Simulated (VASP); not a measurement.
## ZrO2: single point with r2SCAN

The system is ZrO2.

```
Zr O
1.0
     0.00000    2.49382    2.49382
     2.49382    0.00000    2.49382
     2.49382    2.49382    0.00000
Zr O
1 2
Direct
  0.00000 0.00000 0.00000
  0.25000 0.25000 0.25000
  0.75000 0.75000 0.75000
```

This cell differs from its parent crystal: strain -2.0%.

```yaml
Program: VASP 6.6.1
Task: single point
Functional: r2SCAN
Potentials_or_basis: VASP PAW PBE potentials, release 64 (Zr_sv, O)
Cutoff: 660 eV
k_mesh: 8 × 8 × 8
Occupations: gaussian, width 0.01 eV
Spin: non-collinear spin, zero start, spin-orbit coupling
Starting_moments: "[[0.0, 0.0, 0.0], [0.0, 0.0, 0.0], [0.0, 0.0, 0.0]] μB"
```

* Pressure: 17.8 GPa
* Net moment: 0.00 μB per cell
* Valence electrons inside the program's atomic spheres: Zr 9.56; O 5.18

Moments on the atoms (μB; x, y, z):
```
Zr  0.00 0.00 0.00
O   0.00 0.00 0.00
O   0.00 0.00 0.00
```

It took 20 min on 1 thread of Oxide Virtual Turin-like Processor, with other jobs on the host, peak memory 0.32 GiB.

Caveat: the cell differs from its parent crystal (strain -2.0%); the cell stands under pressure; the PAW data sets were made with another functional, which shifts forces and pressure a little.
